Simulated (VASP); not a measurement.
# Ti7SiO15 (a cell with a defect) (vacancy hop of O beside Si) in VASP: notebook

Ti7SiO15 (a cell with a defect) (vacancy hop of O beside Si) is run at these levels: PBE; tasks: single point.

Everything below comes from runs of VASP 6.6.1. Logs are shortened: lines on timing, memory, paths and dates and some standing lists are left out, and cuts for length are marked.

## 1. The cell of the first run

The cell holds a defect, 23 atoms: a = 6.567 Å, b = 6.567 Å, c = 5.927 Å, α = 90.00°, β = 90.00°, γ = 90.00°.

## 2. Single point, PBE

Input file INCAR:

```
  PREC = Accurate
  ENCUT = 520
  EDIFF = 1E-6
  ISMEAR = -1
  SIGMA = 0.01
  LREAL = False
  LASPH = True
  NELM = 120
  ALGO = Normal
  ISIF = 2
  LWAVE = False
  LCHARG = False
  GGA = PE
  NBANDS = 106
  NELECT = 176.0
  GGA_COMPAT = False
```

Input file KPOINTS:

```
Automatic mesh
0
Gamma
  1 1 1
```

Input file POSCAR:

```
Ti7SiO15
1.0
    4.6435389800      4.6435389800      0.0000000000
   -4.6435389800      4.6435389800      0.0000000000
    0.0000000000      0.0000000000      5.9273749100
Ti Si O
7 1 15
Direct
   -0.0013291586      0.5081787857     -0.0431880898
    0.4988086694      0.0562012080     -0.0197827878
   -0.0006042805      0.0037572636      0.2097722886
   -0.0009797484      0.5041192741      0.4527707528
    0.4996425162     -0.0342074225      0.4632406490
   -0.0010896861      0.0019754330      0.7129110381
    0.4987214515      0.4685556661      0.7195259394
    0.4990111012      0.4699160510      0.2814605159
    0.2281324663      0.5112419666      0.2643244309
    0.6961001111     -0.0137091559      0.2576749443
   -0.0011581684      0.2138532710      0.0230041126
   -0.0009781333      0.7995683930      0.0093567559
    0.4990128241      0.3457441634      0.0279584137
    0.3024123424     -0.0138014347      0.2579428538
    0.7698643245      0.5113548115      0.2642108899
    0.2095761453      0.5022966341      0.7637504070
    0.6966388166      0.0080758448      0.7785859795
   -0.0011144517      0.2096006955      0.5119854988
    0.4989298055      0.6734548829      0.4995855746
   -0.0009727495      0.7949604851      0.5175749884
    0.4989584474      0.2878048415      0.4885005663
    0.3007741522      0.0087481768      0.7791680247
    0.7880909401      0.5023651164      0.7635491375
```

Potentials or basis: VASP PAW PBE potentials, release 64 (Ti_sv, Si, O).

On the command line:

```
> cat potpaw_PBE.64/Ti_sv/POTCAR potpaw_PBE.64/Si/POTCAR potpaw_PBE.64/O/POTCAR > POTCAR
> mpirun -np 1 vasp_gam > vasp.out
```

OUTCAR:

```text
PREC = Accurate
   ENCUT = 520
   EDIFF = 1E-6
   ISMEAR = -1
   LREAL = False
   LASPH = True
   NELM = 120
   ISIF = 2
   GGA = PE
   NELECT = 176.0

 ion  position               nearest neighbor table
   1  0.999  0.508  0.957-  23 1.80  16 1.80  12 1.94  11 1.97  15 2.36   9 2.37
   2  0.499  0.056  0.980-  22 1.79  17 1.79  13 1.92  14 2.14  10 2.14
   3  0.999  0.004  0.210-  11 1.77  12 1.79  14 2.01  10 2.02  18 2.24  20 2.28
   4  0.999  0.504  0.453-   9 1.87  15 1.88  20 1.95  18 1.97  16 2.30  23 2.30
   5  0.500  0.966  0.463-  10 1.78  14 1.78  19 1.93  21 2.12  17 2.29  22 2.30
   6  0.999  0.002  0.713-  20 1.79  18 1.81  22 2.02  17 2.02  12 2.20  11 2.31
   7  0.499  0.469  0.720-  21 1.81  19 1.87  16 1.93  23 1.93  13 2.00   8 2.60
   8  0.499  0.470  0.281-  13 1.71  21 1.71  15 1.80   9 1.80  19 1.86   7 2.60
   9  0.228  0.511  0.264-   8 1.80   4 1.87   1 2.37
  10  0.696  0.986  0.258-   5 1.78   3 2.02   2 2.14
  11  0.999  0.214  0.023-   3 1.77   1 1.97   6 2.31
  12  0.999  0.800  0.009-   3 1.79   1 1.94   6 2.20
  13  0.499  0.346  0.028-   8 1.71   2 1.92   7 2.00
  14  0.302  0.986  0.258-   5 1.78   3 2.01   2 2.14
  15  0.770  0.511  0.264-   8 1.80   4 1.88   1 2.36
  16  0.210  0.502  0.764-   1 1.80   7 1.93   4 2.30
  17  0.697  0.008  0.779-   2 1.79   6 2.02   5 2.29
  18  0.999  0.210  0.512-   6 1.81   4 1.97   3 2.24
  19  0.499  0.673  0.500-   8 1.86   7 1.87   5 1.93
  20  0.999  0.795  0.518-   6 1.79   4 1.95   3 2.28
  21  0.499  0.288  0.489-   8 1.71   7 1.81   5 2.12
  22  0.301  0.009  0.779-   2 1.79   6 2.02   5 2.30
  23  0.788  0.502  0.764-   1 1.80   7 1.93   4 2.30

  LATTYP: Found a simple tetragonal cell.
 ALAT       =     6.5669558029
 C/A-ratio  =     0.9026061828

  Lattice vectors:

 A1 = (   4.6435389800,   4.6435389800,   0.0000000000)
 A2 = (  -4.6435389800,   4.6435389800,   0.0000000000)
 A3 = (   0.0000000000,   0.0000000000,   5.9273749100)

Analysis of symmetry for initial positions (statically):
=====================================================================
 Subroutine PRICEL returns:
 Original cell was already a primitive cell.

 Routine SETGRP: Setting up the symmetry group for a
 simple tetragonal supercell.

 Subroutine GETGRP returns: Found  1 space group operations
 (whereof  1 operations were pure point group operations)
 out of a pool of 16 trial point group operations.

The static configuration has the point symmetry C_1 .

Analysis of symmetry for dynamics (positions and initial velocities):
=====================================================================
 Subroutine PRICEL returns:
 Original cell was already a primitive cell.

 Routine SETGRP: Setting up the symmetry group for a
 simple tetragonal supercell.

 Subroutine GETGRP returns: Found  1 space group operations
 (whereof  1 operations were pure point group operations)
 out of a pool of 16 trial point group operations.

The dynamic configuration has the point symmetry C_1 .

 Subroutine INISYM returns: Found  1 space group operations
 (whereof  1 operations are pure point group operations),
 and found     1 'primitive' translations

----------------------------------------------------------------------------------------

                                     Primitive cell

  volume of cell :     255.6175

  direct lattice vectors                    reciprocal lattice vectors
     4.643538980  4.643538980  0.000000000     0.107676495  0.107676495  0.000000000
    -4.643538980  4.643538980  0.000000000    -0.107676495  0.107676495  0.000000000
     0.000000000  0.000000000  5.927374910     0.000000000  0.000000000  0.168708748

  length of vectors
     6.566955803  6.566955803  5.927374910     0.152277559  0.152277559  0.168708748

  position of ions in fractional coordinates (direct lattice)
     0.998670841  0.508178786  0.956811910
     0.498808669  0.056201208  0.980217212
     0.999395720  0.003757264  0.209772289
     0.999020252  0.504119274  0.452770753
     0.499642516  0.965792577  0.463240649
     0.998910314  0.001975433  0.712911038
[... 15 lines left out ...]
     0.300774152  0.008748177  0.779168025
     0.788090940  0.502365116  0.763549138

  ion indices of the primitive-cell ions
   primitive index   ion index
                 1           1
                 2           2
                 3           3
                 4           4
                 5           5
                 6           6
[... 15 lines left out ...]
                22          22
                23          23

----------------------------------------------------------------------------------------

 KPOINTS: Automatic mesh

Automatic generation of k-mesh.
 Grid dimensions read from file:
 generate k-points for:    1    1    1

 Generating k-lattice:

  Cartesian coordinates                     Fractional coordinates (reciprocal lattice)
     0.107676495  0.107676495  0.000000000     1.000000000  0.000000000  0.000000000
    -0.107676495  0.107676495  0.000000000     0.000000000  1.000000000  0.000000000
     0.000000000  0.000000000  0.168708748     0.000000000  0.000000000  1.000000000

  Length of vectors
     0.152277559  0.152277559  0.168708748

  Shift w.r.t. Gamma in fractional coordinates (k-lattice)
     0.000000000  0.000000000  0.000000000

 Subroutine IBZKPT returns following result:
 ===========================================

 Found      1 irreducible k-points:

 Following reciprocal coordinates:
            Coordinates               Weight
  0.000000  0.000000  0.000000      1.000000
   k-points           NKPTS =      1   k-points in BZ     NKDIM =      1   number of bands    NBANDS=    106
   number of dos      NEDOS =    301   number of ions     NIONS =     23
   total plane-waves  NPLWV = 120000
   dimension x,y,z NGX =    50 NGY =   50 NGZ =   48
   dimension x,y,z NGXF=   100 NGYF=  100 NGZF=   96
   ions per type =               7   1  15
   NGX,Y,Z   is equivalent  to a cutoff of  12.66, 12.66, 13.46 a.u.
   NGXF,Y,Z  is equivalent  to a cutoff of  25.32, 25.32, 26.93 a.u.
 SYSTEM =  unknown system
   PREC   = accura    normal or accurate (medium, high low for compatibility)
   ISTART =      0    job   : 0-new  1-cont  2-samecut
   ICHARG =      2    charge: 1-file 2-atom 10-const
   ISPIN  =      1    spin polarized calculation?
   LNONCOLLINEAR =      F non collinear calculations
   LSORBIT =      F    spin-orbit coupling
   LASPH  =      T    aspherical Exc in radial PAW
   ENCUT  =  520.0 eV  38.22 Ry    6.18 a.u.  12.21 12.21 11.02*2*pi/ulx,y,z
   NELM   =    120;   NELMIN=  2; NELMDL= -5     # of ELM steps
   EDIFF  = 0.1E-05   stopping-criterion for ELM
   LREAL  =      F    real-space projection
   EDIFFG = 0.1E-04   stopping-criterion for IOM
   NSW    =      0    number of steps for IOM
   IBRION =     -1    ionic relax: 0-MD 1-quasi-New 2-CG
   NFREE  =      0    steps in history (QN), initial steepest desc. (CG)
   ISIF   =      2    stress and relaxation
   ISYM   =      2    0-nonsym 1-usesym 2-fastsym
   POTIM  = 0.5000    time-step for ionic-motion
   TEBEG  =    0.0;   TEEND  =   0.0 temperature during run
   PSTRESS=    0.0 pullay stress
   NELECT =     176.0000    total number of electrons
   NUPDOWN=      -1.0000    fix difference up-down
   EMIN   =  10.00;   EMAX   =-10.00  energy-range for DOS
   EFERMI =   0.00;   METHOD = LEGACY
   ISMEAR =    -1;   SIGMA  =   0.01  broadening in eV -4-tet -1-fermi 0-gaus
   EFERMI_NEDOS =   21; number of points for ismear=-14 and -15
   IALGO  =     38    algorithm
   IMIX   =      4    mixing-type and parameters
     AMIX     =   0.40;   BMIX     =  1.00
     AMIX_MAG =   1.60;   BMIX_MAG =  1.00
  volume/ion in A,a.u.               =      11.11        75.00
  Fermi-wavevector in a.u.,A,eV,Ry     =   1.445602  2.731792 28.432996  2.089766
  Thomas-Fermi vector in A             =   2.563766
   LORBIT       =      0    0 simple, 1 ext, 2 COOP (PROOUT), +10 PAW based schemes
   GGA     = PE    functional components
[... 5 lines left out ...]
 non-spin polarized calculation
  energy-cutoff  :      520.00
  volume of cell :      255.62
 maximum number of plane-waves:      3432
 NGX is ok and might be reduce to    50
   NGX = 25   NGY = 25   NGZ = 23

 number of electron     175.9999988 magnetization

 Free energy of the ion-electron system (eV)
  ---------------------------------------------------
  ext. energy  EPLUGINS =         0.00000000
  ---------------------------------------------------
  free energy    TOTEN  =      -212.58354977 eV

  energy without entropy =     -212.58354977  energy(sigma->0) =     -212.58354977

 E-fermi :   4.4392     XC(G=0): -10.8010

 val. band max:        4.1351991430   @ k =   0.0000   0.0000   0.0000
 cond. band min:       6.3679925555   @ k =   0.0000   0.0000   0.0000
 fundamental gap:      2.2327934125
 Fermi energy:         4.4392143740

 k-point     1 :       0.0000    0.0000    0.0000
  band No.  band energies     occupation
      1     -52.6704      2.00000
      2     -52.5265      2.00000
      3     -52.4442      2.00000
      4     -52.4023      2.00000
      5     -52.1023      2.00000
      6     -52.0517      2.00000
[... 92 lines left out ...]
     99       7.5961      0.00000
    100       7.7259      0.00000
 [bands above 100 left out]

------------------------ aborting loop because EDIFF is reached ----------------------------------------

  FORCE on cell =-STRESS in cart. coord.  units (eV):
  Direction    XX          YY          ZZ          XY          YZ          ZX
  --------------------------------------------------------------------------------------
  -------------------------------------------------------------------------------------
  Total      -23.3378615    -23.3487143     -8.1986230     -8.5172484     -1.3751208      1.3598742
  in kB     -146.2786881   -146.3467118    -51.3879055    -53.3850077     -8.6190785      8.5235149
  external PRESSURE =    -114.6711018 kB  Pullay stress =       0.0000000 kB

 VOLUME and BASIS-vectors are now :
 -----------------------------------------------------------------------------
  energy-cutoff  :      520.00
  volume of cell :      255.62
      direct lattice vectors                 reciprocal lattice vectors
     4.643538980  4.643538980  0.000000000     0.107676495  0.107676495  0.000000000
    -4.643538980  4.643538980  0.000000000    -0.107676495  0.107676495  0.000000000
     0.000000000  0.000000000  5.927374910     0.000000000  0.000000000  0.168708748

 POSITION                                       TOTAL-FORCE (eV/Angst)
 -----------------------------------------------------------------------------------
      2.27762      6.99711      5.67138         0.002734     -0.003952      0.133847
      2.05526      2.57721      5.81011         0.008309     -0.007012      0.121049
      4.62329      4.65818      1.24340         0.008291     -0.009788      0.143771
      2.29809      6.97989      2.68374         0.001621     -0.001439      0.071820
     -2.16459      6.80480      2.74580        -0.024337      0.019678      0.169147
      4.62931      4.64765      4.22569        -0.006542      0.006244      0.127596
[... 15 lines left out ...]
      1.35603      1.43728      4.61842        -0.027920     -0.053026     -0.069315
      1.32678      5.99228      4.52584        -0.026032     -0.023466     -0.059647
 -----------------------------------------------------------------------------------
    total drift:                               -0.001449     -0.001733     -0.001335

  FREE ENERGIE OF THE ION-ELECTRON SYSTEM (eV)
  ---------------------------------------------------
  free  energy   TOTEN  =      -212.5835497658 eV

  energy  without entropy=     -212.5835497658  energy(sigma->0) =     -212.58354977
```

Wall time 34 s (1 thread of AMD EPYC 9R45 (Zen 5), shared host); peak memory 0.29 GiB.

Results:

```
Free energy   : -212.5835 eV
Largest force : 0.172 eV/Å
```

Forces on the atoms (eV/Å):
```
Ti   0.003 -0.004  0.134
Ti   0.008 -0.007  0.121
Ti   0.008 -0.010  0.144
Ti   0.002 -0.001  0.072
Ti  -0.024  0.020  0.169
Ti  -0.007  0.006  0.128
Ti  -0.007  0.012  0.101
Si  -0.017  0.016 -0.038
O    0.025  0.034 -0.049
O    0.046  0.054 -0.071
O   -0.044  0.044 -0.067
O    0.028 -0.029 -0.068
O   -0.016  0.014 -0.004
O   -0.053 -0.044 -0.068
O   -0.034 -0.026 -0.050
O    0.022  0.025 -0.062
O    0.053  0.030 -0.067
O   -0.026  0.027 -0.056
O   -0.014  0.014 -0.027
O    0.031 -0.030 -0.067
O    0.071 -0.070 -0.045
O   -0.028 -0.053 -0.069
O   -0.026 -0.023 -0.060
```

Levels at points of the mesh, in eV from the Fermi level:
```csv
k point,band 86,band 87,band 88,band 89,band 90,band 91
"(0.00, 0.00, 0.00)",-0.86,-0.83,-0.30,1.93,2.19,2.56
```

Caveat: the k points lie up to 1.06 Å⁻¹ apart; the cell carries a net charge on a neutralising background, which shifts energy and pressure; the cell is charged against a uniform background, so pressure and absolute levels hang on convention.

## 3. Single point, PBE

Input file INCAR:

```
ALGO = Normal
EDIFF = 1E-6
ENCUT = 520
GGA = PE
GGA_COMPAT = False
ISIF = 2
ISMEAR = -1
LASPH = True
LCHARG = False
LREAL = False
LWAVE = False
NBANDS = 106
NELECT = 176.0
NELM = 120
PREC = Accurate
SIGMA = 0.01
```

Input file KPOINTS:

```
k-points
0
Gamma
  1 1 1
```

Input file POSCAR:

```
Ti7SiO15
1.0
    4.6435389800      4.6435389800      0.0000000000
   -4.6435389800      4.6435389800      0.0000000000
    0.0000000000      0.0000000000      5.9273749100
Ti Si O
7 1 15
Direct
    0.0002026472      0.5086835731     -0.0417108760
    0.4902155468     -0.0083177939     -0.0328074406
    0.0000570685      0.0022459163      0.2090770398
    0.0002813587      0.5134640864      0.4616060299
    0.5047846072     -0.0246320749      0.4526725643
   -0.0063337468      0.0182666713      0.7112376160
    0.5000131387      0.4683603410      0.7264897303
    0.5019219199      0.4844070459      0.2896248383
    0.2273302764      0.5206231735      0.2800379637
    0.6978189510     -0.0195235790      0.2462612914
   -0.0005298760      0.2118251842      0.0180592592
    0.0022291188      0.7981574002      0.0133359204
    0.4976536237      0.3962451931      0.0269006099
    0.3037314871     -0.0169945811      0.2501699357
    0.7731127090      0.5212367142      0.2767147388
    0.2049919262      0.5050320478      0.7579252314
    0.6942577663      0.0009667196      0.7763819684
   -0.0044645905      0.2146295109      0.5039504073
    0.5009476630      0.6839714308      0.5121855874
   -0.0029703638      0.8074451439      0.5249290027
    0.5020466093      0.2872496615      0.4884798151
    0.2959787795      0.0047364736      0.7705522376
    0.7932613500      0.5056563561      0.7619222790
```

Potentials or basis: VASP PAW PBE potentials, release 64 (Ti_sv, Si, O).

On the command line:

```
> cat potpaw_PBE.64/Ti_sv/POTCAR potpaw_PBE.64/Si/POTCAR potpaw_PBE.64/O/POTCAR > POTCAR
> mpirun -np 1 vasp_gam > vasp.out
```

Run time: 34 s. Hardware: 1 thread of AMD EPYC 9R45 (Zen 5), shared host; peak memory 0.28 GiB.

It converged, with:

| Item | Value |
| --- | --- |
| Free energy | -211.2042 eV |
| Largest force | 1.746 eV/Å |

Forces in eV/Å, atoms in the order of the input:
```
Ti  -0.019  0.001  0.119
Ti  -1.139  1.183  0.340
Ti  -0.030  0.031  0.107
Ti   0.016 -0.028  0.036
Ti   0.123 -0.145  0.252
Ti   0.088 -0.069  0.117
Ti  -0.031 -0.008  0.136
Si   0.126 -0.173 -0.133
O    0.039  0.150 -0.190
O    0.024  0.140  0.022
O   -0.074  0.079 -0.053
O   -0.011 -0.002 -0.114
O    1.252 -1.215  0.078
O   -0.150 -0.045  0.079
O   -0.128 -0.025 -0.180
O    0.007  0.132 -0.014
O    0.109  0.146 -0.177
O   -0.064  0.064 -0.033
O    0.011 -0.003 -0.160
O    0.089 -0.090 -0.134
O    0.026 -0.029  0.144
O   -0.145 -0.107 -0.228
O   -0.120  0.013 -0.016
```

Levels at points of the mesh, in eV from the Fermi level:
| k point | band 84 | band 85 | band 86 | band 87 | band 88 | band 89 | band 90 | band 91 | band 92 | band 93 |
| --- | --- | --- | --- | --- | --- | --- | --- | --- | --- | --- |
| (0.00, 0.00, 0.00) | -1.28 | -0.88 | -0.80 | -0.78 | -0.27 | 1.29 | 2.08 | 2.26 | 2.52 | 2.69 |

Caveat: the k points lie up to 1.06 Å⁻¹ apart; the cell carries a net charge on a neutralising background, which shifts energy and pressure; the cell is charged against a uniform background, so pressure and absolute levels hang on convention.

## 4. Single point, PBE

Input file INCAR:

```
SYSTEM = Ti7SiO15
PREC = Accurate
ENCUT = 520
EDIFF = 1E-6
ISMEAR = -1
SIGMA = 0.01
LREAL = .False.
LASPH = .True.
NELM = 120
ALGO = Normal
ISIF = 2
LWAVE = .False.
LCHARG = .False.
GGA = PE
NBANDS = 106
NELECT = 176.0
GGA_COMPAT = .False.
```

Input file KPOINTS:

```
regular mesh
0
Gamma
  1 1 1
  0 0 0
```

Input file POSCAR:

```
Ti7SiO15
1.0
    4.6435389800      4.6435389800      0.0000000000
   -4.6435389800      4.6435389800      0.0000000000
    0.0000000000      0.0000000000      5.9273749100
Ti Si O
7 1 15
Direct
    0.0004594556      0.5100789528     -0.0413790259
    0.4895891926     -0.0701459601     -0.0404001778
    0.0004118626      0.0037722306      0.2101505336
    0.0003145230      0.5169963061      0.4641309250
    0.5050712420     -0.0130770949      0.4496830453
   -0.0065809720      0.0254741051      0.7132988995
    0.5004694717      0.4709501760      0.7224476374
    0.5027552283      0.4952030143      0.2942828869
    0.2248246444      0.5206660287      0.2862376728
    0.6960273218     -0.0199365183      0.2417987763
   -0.0007058194      0.2128705077      0.0176049266
    0.0025838052      0.7988189646      0.0153045828
    0.4968128856      0.4662555885      0.0241501512
    0.3062391650     -0.0171402674      0.2442710343
    0.7753481807      0.5215484376      0.2824806977
    0.2032692100      0.5046598101      0.7556226944
    0.6904959803      0.0028353375      0.7798927974
   -0.0045375952      0.2162192466      0.5024963066
    0.5007919628      0.6878085903      0.5182798535
   -0.0029655183      0.8129961902      0.5273744360
    0.5021918649      0.2886286743      0.4810831175
    0.2989752010      0.0068798819      0.7754787018
    0.7947869106      0.5050516449      0.7598176374
```

On the command line:

```
> cat potpaw_PBE.64/Ti_sv/POTCAR potpaw_PBE.64/Si/POTCAR potpaw_PBE.64/O/POTCAR > POTCAR
> mpirun -np 1 vasp_gam > vasp.out
```

Wall time 33 s (1 thread of AMD EPYC 9R45 (Zen 5), shared host); peak memory 0.28 GiB.

The run converged. Its results:

| Item | Value |
| --- | --- |
| Free energy | -210.4626 eV |
| Largest force | 0.186 eV/Å |

Forces in eV/Å, atoms in the order of the input:
```
Ti   0.005 -0.027  0.141
Ti   0.060 -0.058  0.166
Ti   0.009  0.001  0.142
Ti   0.008 -0.026  0.082
Ti  -0.015  0.008  0.181
Ti   0.012 -0.005  0.163
Ti  -0.002 -0.034  0.019
Si  -0.014 -0.017  0.007
O    0.056  0.067 -0.048
O    0.060  0.052 -0.083
O   -0.054  0.052 -0.066
O    0.027 -0.027 -0.068
O    0.010 -0.001 -0.002
O   -0.054 -0.060 -0.064
O   -0.045 -0.032 -0.049
O    0.043  0.049 -0.071
O    0.033  0.092 -0.093
O   -0.059  0.059 -0.077
O   -0.022  0.025 -0.022
O    0.035 -0.035 -0.072
O    0.034 -0.030 -0.020
O   -0.100 -0.032 -0.104
O   -0.027 -0.020 -0.063
```

Levels at points of the mesh, in eV from the Fermi level:
```tsv
k point	band 86	band 87	band 88	band 89	band 90	band 91
(0.00, 0.00, 0.00)	-0.96	-0.75	-0.35	1.23	1.97	2.04
```

Caveat: the k points lie up to 1.06 Å⁻¹ apart; the cell carries a net charge on a neutralising background, which shifts energy and pressure; the cell is charged against a uniform background, so pressure and absolute levels hang on convention.
